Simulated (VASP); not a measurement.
**NiO: single point with PBE**

The system is NiO.

```
Ni O
1.0
     0.00000    2.09317    2.09317
     2.09317    0.00000    2.09317
     2.09317    2.09317    0.00000
Ni O
1 1
Direct
  0.00000 0.00000 0.00000
  0.50000 0.50000 0.50000
```

```json
{
  "Program": "VASP 6.6.1",
  "Task": "single point",
  "Functional": "PBE",
  "Potentials or basis": "VASP PAW PBE potentials, release 64 (Ni, O)",
  "Cutoff": "600 eV",
  "k mesh": "8 × 8 × 8",
  "Occupations": "gaussian, width 0.1 eV",
  "Spin": "collinear spin, ferromagnetic start",
  "Starting moments": "[2.0, 1.0] μB",
  "Dipole correction": "no",
  "Further INCAR settings": "ALGO = Normal; EDIFF = 1e-06; NBANDS = 19"
}
```

```yaml
Pressure: 4.1 GPa
Net_moment: 1.81 μB per cell
Site_moments: Ni +1.48; O +0.28 μB
Valence_electrons_inside_the_program's_atomic_spheres: Ni 8.97; O 4.98
```

Levels at points of the mesh, in eV from the Fermi level:
Spin up:
```
           k point  band 7  band 8  band 9  band 10  band 11  band 12
(0.00, 0.00, 0.00)   -2.70   -2.70   -2.70     1.48    17.82    18.85
(0.50, 0.00, 0.00)   -1.48    0.22    0.22     5.56     9.88    13.94
(0.50, 0.50, 0.00)   -2.33   -1.71   -1.71     6.06    10.51    12.17
```
Spin down:
```
           k point  band 3  band 4  band 5  band 6  band 7  band 8  band 9  band 10  band 11  band 12
(0.00, 0.00, 0.00)   -2.43   -2.43   -1.86   -1.86   -1.86   -0.59   -0.59     1.84    17.75    19.07
(0.50, 0.00, 0.00)   -4.75   -4.75   -0.98   -0.98   -0.60    2.22    2.22     5.74    10.42    14.23
(0.50, 0.50, 0.00)   -3.78   -3.78   -2.82   -0.79   -0.79   -0.17    0.36     6.52    10.88    12.43
```

Run time: 14 s on 1 thread of Intel(R) Xeon(R) Processor (Emerald Rapids) (shared host), peak memory 0.16 GiB.

Caveat: the cell stands under pressure; a cell with one magnetic atom can't hold antiferromagnetic order, which such compounds often take; semilocal functionals often make such compounds metallic where correlation or magnetic order opens a gap, which also shifts bond lengths. With open d or f shells a metallic result of PBE can be an artefact of self-interaction; +U or a hybrid may open a gap.
